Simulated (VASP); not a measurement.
# KI (Fm-3m) in VASP: single point with PBE+D3(BJ)

Aim: the single point of KI with PBE+D3(BJ).

Program: VASP 6.6.1. These are calculated values, not measurements. Logs are shortened: lines on timing, memory, paths and dates and some standing lists are left out, and cuts for length are marked.

## Step 1: The cell of the first run

The structure is cubic, space group Fm-3m (No. 225). The conventional cell has a = 6.885 Å, b = 6.885 Å, c = 6.885 Å, α = 90.00°, β = 90.00°, γ = 90.00°. K (site symmetry m-3m) has 6 I at 3.44 Å within 4.5 Å. I (site symmetry m-3m) has 6 K at 3.44 Å within 4.5 Å.

## Step 2: Single point, PBE+D3(BJ) (40.79 Å³/atom)

Contents of INCAR:

```
SYSTEM = KI
ALGO     = Normal         ! electronic algorithm
EDIFF    = 1E-6           ! SCF threshold, eV
ENCUT    = 500            ! plane-wave cutoff, eV
GGA      = PE             ! functional
GGA_COMPAT= .False.      
ISIF     = 2              ! what is computed and relaxed
ISMEAR   = 0              ! smearing method
IVDW     = 12             ! dispersion correction
LASPH    = .True.         ! aspherical terms in the spheres
LCHARG   = .True.         ! write CHGCAR
LELF     = .True.         ! ELF
LREAL    = .False.        ! projectors in reciprocal space
LVHAR    = .True.       
LWAVE    = .False.        ! write WAVECAR
NBANDS   = 15             ! bands
NELM     = 120            ! most SCF steps
PREC     = Accurate       ! precision mode
SIGMA    = 0.02           ! smearing width, eV
```

Contents of KPOINTS:

```
k-points
0
Gamma
  6 6 6
  0 0 0
```

Contents of POSCAR:

```
KI
1.0
    0.0000000000      3.4424000000      3.4424000000
    3.4424000000      0.0000000000      3.4424000000
    3.4424000000      3.4424000000      0.0000000000
K I
1 1
Direct
    0.0000000000      0.0000000000      0.0000000000
    0.5000000000      0.5000000000      0.5000000000
```

Potentials or basis: VASP PAW PBE potentials, release 64 (K_sv, I).

Run with:

```bash
$ cat potpaw_PBE.64/K_sv/POTCAR potpaw_PBE.64/I/POTCAR > POTCAR
$ mpirun -np 1 vasp_std > vasp.out
```

OUTCAR:

```text
SYSTEM = KI
   EDIFF = 1E-6
   ENCUT = 500
   GGA = PE
   ISIF = 2
   ISMEAR = 0
   IVDW = 12
   LASPH = .True.
   LREAL = .False.
   NELM = 120
   PREC = Accurate
 IVDW          = 12

 ion  position               nearest neighbor table
   1  0.000  0.000  0.000-   2 3.44   2 3.44   2 3.44   2 3.44   2 3.44   2 3.44
   2  0.500  0.500  0.500-   1 3.44   1 3.44   1 3.44   1 3.44   1 3.44   1 3.44

  LATTYP: Found a face centered cubic cell.
 ALAT       =     6.8848000000

  Lattice vectors:

 A1 = (   0.0000000000,   3.4424000000,   3.4424000000)
 A2 = (   3.4424000000,   0.0000000000,   3.4424000000)
 A3 = (   3.4424000000,   3.4424000000,   0.0000000000)

Analysis of symmetry for initial positions (statically):
=====================================================================
 Subroutine PRICEL returns:
 Original cell was already a primitive cell.

 Routine SETGRP: Setting up the symmetry group for a
 face centered cubic supercell.

 Subroutine GETGRP returns: Found 48 space group operations
 (whereof 48 operations were pure point group operations)
 out of a pool of 48 trial point group operations.

The static configuration has the point symmetry O_h .

Analysis of symmetry for dynamics (positions and initial velocities):
=====================================================================
 Subroutine PRICEL returns:
 Original cell was already a primitive cell.

 Routine SETGRP: Setting up the symmetry group for a
 face centered cubic supercell.

 Subroutine GETGRP returns: Found 48 space group operations
 (whereof 48 operations were pure point group operations)
 out of a pool of 48 trial point group operations.

The dynamic configuration has the point symmetry O_h .

 Subroutine INISYM returns: Found 48 space group operations
 (whereof 48 operations are pure point group operations),
 and found     1 'primitive' translations

----------------------------------------------------------------------------------------

                                     Primitive cell

  volume of cell :      81.5857

  direct lattice vectors                    reciprocal lattice vectors
     0.000000000  3.442400000  3.442400000    -0.145247502  0.145247502  0.145247502
     3.442400000  0.000000000  3.442400000     0.145247502 -0.145247502  0.145247502
     3.442400000  3.442400000  0.000000000     0.145247502  0.145247502 -0.145247502

  length of vectors
     4.868288767  4.868288767  4.868288767     0.251576053  0.251576053  0.251576053

  position of ions in fractional coordinates (direct lattice)
     0.000000000  0.000000000  0.000000000
     0.500000000  0.500000000  0.500000000

  ion indices of the primitive-cell ions
   primitive index   ion index
                 1           1
                 2           2

----------------------------------------------------------------------------------------

 KPOINTS: k-points

Automatic generation of k-mesh.
 Grid dimensions read from file:
 generate k-points for:    6    6    6

 Generating k-lattice:

  Cartesian coordinates                     Fractional coordinates (reciprocal lattice)
    -0.024207917  0.024207917  0.024207917     0.166666667  0.000000000  0.000000000
     0.024207917 -0.024207917  0.024207917     0.000000000  0.166666667  0.000000000
     0.024207917  0.024207917 -0.024207917     0.000000000  0.000000000  0.166666667

  Length of vectors
     0.041929342  0.041929342  0.041929342

  Shift w.r.t. Gamma in fractional coordinates (k-lattice)
     0.000000000  0.000000000  0.000000000

 Subroutine IBZKPT returns following result:
 ===========================================

 Found     16 irreducible k-points:

 Following reciprocal coordinates:
            Coordinates               Weight
  0.000000  0.000000  0.000000      1.000000
  0.166667  0.000000  0.000000      8.000000
  0.333333  0.000000  0.000000      8.000000
  0.500000  0.000000  0.000000      4.000000
  0.166667  0.166667  0.000000      6.000000
  0.333333  0.166667  0.000000     24.000000
[... 8 lines left out ...]
 -0.333333  0.333333  0.166667     24.000000
 -0.333333  0.500000  0.166667     12.000000
   k-points           NKPTS =     16   k-points in BZ     NKDIM =     16   number of bands    NBANDS=     15
   number of dos      NEDOS =    301   number of ions     NIONS =      2
   total plane-waves  NPLWV =  46656
   dimension x,y,z NGX =    36 NGY =   36 NGZ =   36
   dimension x,y,z NGXF=    72 NGYF=   72 NGZF=   72
   ions per type =               1   1
   NGX,Y,Z   is equivalent  to a cutoff of  12.29, 12.29, 12.29 a.u.
   NGXF,Y,Z  is equivalent  to a cutoff of  24.59, 24.59, 24.59 a.u.
 SYSTEM =  KI
   PREC   = accura    normal or accurate (medium, high low for compatibility)
   ISTART =      0    job   : 0-new  1-cont  2-samecut
   ICHARG =      2    charge: 1-file 2-atom 10-const
   ISPIN  =      1    spin polarized calculation?
   LNONCOLLINEAR =      F non collinear calculations
   LSORBIT =      F    spin-orbit coupling
   LASPH  =      T    aspherical Exc in radial PAW
   ENCUT  =  500.0 eV  36.75 Ry    6.06 a.u.   8.88  8.88  8.88*2*pi/ulx,y,z
   NELM   =    120;   NELMIN=  2; NELMDL= -5     # of ELM steps
   EDIFF  = 0.1E-05   stopping-criterion for ELM
   LREAL  =      F    real-space projection
   EDIFFG = 0.1E-04   stopping-criterion for IOM
   NSW    =      0    number of steps for IOM
   IBRION =     -1    ionic relax: 0-MD 1-quasi-New 2-CG
   NFREE  =      0    steps in history (QN), initial steepest desc. (CG)
   ISIF   =      2    stress and relaxation
   ISYM   =      2    0-nonsym 1-usesym 2-fastsym
   POTIM  = 0.5000    time-step for ionic-motion
   TEBEG  =    0.0;   TEEND  =   0.0 temperature during run
   PSTRESS=    0.0 pullay stress
   NELECT =      16.0000    total number of electrons
   NUPDOWN=      -1.0000    fix difference up-down
   EMIN   =  10.00;   EMAX   =-10.00  energy-range for DOS
   EFERMI =   0.00;   METHOD = LEGACY
   ISMEAR =     0;   SIGMA  =   0.02  broadening in eV -4-tet -1-fermi 0-gaus
   EFERMI_NEDOS =   21; number of points for ismear=-14 and -15
   IALGO  =     38    algorithm
   IMIX   =      4    mixing-type and parameters
     AMIX     =   0.40;   BMIX     =  1.00
     AMIX_MAG =   1.60;   BMIX_MAG =  1.00
  volume/ion in A,a.u.               =      40.79       275.28
  Fermi-wavevector in a.u.,A,eV,Ry     =   0.951138  1.797390 12.308692  0.904663
  Thomas-Fermi vector in A             =   2.079580
   LORBIT       =      0    0 simple, 1 ext, 2 COOP (PROOUT), +10 PAW based schemes
   GGA     = PE    functional components
   LHFCALC =     F    Hartree Fock is set to
   AEXX    =    0.0000 exact exchange contribution
   IVDW    =    12    specifies the selected vdW correction
   LEPSILON=     F    determine dielectric tensor
   LRPA    =     F    only Hartree local field effects (RPA)
 non-spin polarized calculation
 Gauss-broadening in eV      SIGMA  =   0.02
  energy-cutoff  :      500.00
  volume of cell :       81.59
 maximum number of plane-waves:      2090
   NGX = 17   NGY = 17   NGZ = 17

 number of electron      16.0000001 magnetization

 Free energy of the ion-electron system (eV)
  ---------------------------------------------------
  ext. energy  EPLUGINS =         0.00000000
  ---------------------------------------------------
  free energy    TOTEN  =        -5.50657743 eV

  energy without entropy =       -5.50657743  energy(sigma->0) =       -5.50657743

 E-fermi :   0.1944     XC(G=0):  -7.4874

 val. band max:        0.0105952526   @ k =   0.0000   0.0000   0.0000
 cond. band min:       4.1638415850   @ k =   0.0000   0.0000   0.0000
 fundamental gap:      4.1532463324
 Fermi energy:         0.1944486383

 k-point     1 :       0.0000    0.0000    0.0000
  band No.  band energies     occupation
      1     -28.3656      2.00000
      2     -11.8638      2.00000
      3     -11.8638      2.00000
      4     -11.8638      2.00000
      5     -10.6185      2.00000
      6       0.0106      2.00000
      7       0.0106      2.00000
      8       0.0106      2.00000
      9       4.1638      0.00000
     10       6.4638      0.00000
     11       6.4638      0.00000
     12       6.4638      0.00000
     13       7.2353      0.00000
     14       7.2353      0.00000
     15       9.8754      0.00000

 k-point     2 :       0.1667    0.0000    0.0000
  band No.  band energies     occupation
      1     -28.3647      2.00000
      2     -11.9316      2.00000
      3     -11.8645      2.00000
      4     -11.8645      2.00000
      5     -10.5100      2.00000
      6      -0.4700      2.00000
      7      -0.1002      2.00000
      8      -0.1002      2.00000
      9       4.8252      0.00000
     10       6.4151      0.00000
     11       6.7777      0.00000
     12       6.7777      0.00000
     13       7.5991      0.00000
     14       7.5991      0.00000
     15      10.8168      0.00000

 k-point     3 :       0.3333    0.0000    0.0000
  band No.  band energies     occupation
      1     -28.3631      2.00000
      2     -12.0440      2.00000
      3     -11.8658      2.00000
      4     -11.8658      2.00000
      5     -10.3130      2.00000
      6      -1.1966      2.00000
      7      -0.3030      2.00000
      8      -0.3030      2.00000
      9       5.4752      0.00000
     10       7.2442      0.00000
     11       7.5502      0.00000
     12       7.5502      0.00000
     13       8.5392      0.00000
     14       8.5392      0.00000
     15      10.0249      0.00000
[... 199 lines left out ...]
 k-point    15 :      -0.3333    0.3333    0.1667
  band No.  band energies     occupation
      1     -28.3615      2.00000
      2     -11.9965      2.00000
      3     -11.8982      2.00000
      4     -11.8847      2.00000
      5     -10.3127      2.00000
      6      -1.0925      2.00000
      7      -0.7196      2.00000
      8      -0.5083      2.00000
      9       6.3350      0.00000
     10       6.6504      0.00000
     11       7.2791      0.00000
     12       8.4835      0.00000
     13       9.0036      0.00000
     14       9.3867      0.00000
     15      10.1833      0.00000

 k-point    16 :      -0.3333    0.5000    0.1667
  band No.  band energies     occupation
      1     -28.3613      2.00000
      2     -11.9315      2.00000
      3     -11.9183      2.00000
      4     -11.8990      2.00000
      5     -10.3682      2.00000
      6      -0.9727      2.00000
      7      -0.6273      2.00000
      8      -0.6190      2.00000
      9       5.6168      0.00000
     10       6.6095      0.00000
     11       7.5494      0.00000
     12       8.6037      0.00000
     13       8.7054      0.00000
     14       9.8349      0.00000
     15      10.4012      0.00000

------------------------ aborting loop because EDIFF is reached ----------------------------------------

 Edisp (eV)   -0.49388

 E8    (eV) :    -0.2387

  FORCE on cell =-STRESS in cart. coord.  units (eV):
  Direction    XX          YY          ZZ          XY          YZ          ZX
  --------------------------------------------------------------------------------------
  -------------------------------------------------------------------------------------
  Total       0.41858     0.41858     0.41858     0.00000    -0.00000    -0.00000
  in kB       8.22010     8.22010     8.22010     0.00000    -0.00000    -0.00000
  external pressure =        8.22 kB  Pullay stress =        0.00 kB

 VOLUME and BASIS-vectors are now :
 -----------------------------------------------------------------------------
  energy-cutoff  :      500.00
  volume of cell :       81.59
      direct lattice vectors                 reciprocal lattice vectors
     0.000000000  3.442400000  3.442400000    -0.145247502  0.145247502  0.145247502
     3.442400000  0.000000000  3.442400000     0.145247502 -0.145247502  0.145247502
     3.442400000  3.442400000  0.000000000     0.145247502  0.145247502 -0.145247502

 POSITION                                       TOTAL-FORCE (eV/Angst)
 -----------------------------------------------------------------------------------
      0.00000      0.00000      0.00000         0.000000      0.000000     -0.000000
      3.44240      3.44240      3.44240        -0.000000     -0.000000      0.000000
 -----------------------------------------------------------------------------------
    total drift:                                0.000000      0.000000      0.000000

  FREE ENERGIE OF THE ION-ELECTRON SYSTEM (eV)
  ---------------------------------------------------
  free  energy   TOTEN  =        -6.0004611715 eV

  energy  without entropy=       -6.0004611715  energy(sigma->0) =       -6.00046117
```

Run time: 17 s. Hardware: 1 thread of Intel Xeon (Emerald Rapids), shared host; peak memory 0.21 GiB.

Results:

```yaml
Free_energy: -6.0005 eV
Pressure: 0.8 GPa
Band_gap_on_the_k_mesh: 4.15 eV
Dispersion_energy_per_atom: -0.247 eV
```

Levels at points of the mesh, in eV from the valence-band top:
```
           k point  band 4  band 5  band 6  band 7  band 8  band 9  band 10  band 11  band 12  band 13
(0.00, 0.00, 0.00)  -11.87  -10.63    0.00    0.00    0.00    4.15     6.45     6.45     6.45     7.22
(0.50, 0.00, 0.00)  -11.88  -10.23   -1.51   -0.41   -0.41    5.60     7.92     8.30     8.30     8.83
(0.50, 0.50, 0.00)  -11.90  -10.45   -1.12   -0.41   -0.41    4.79     5.95     8.17     8.97     9.20
```

Caveat: spin-orbit coupling is left out, which moves the levels of the heavy elements.
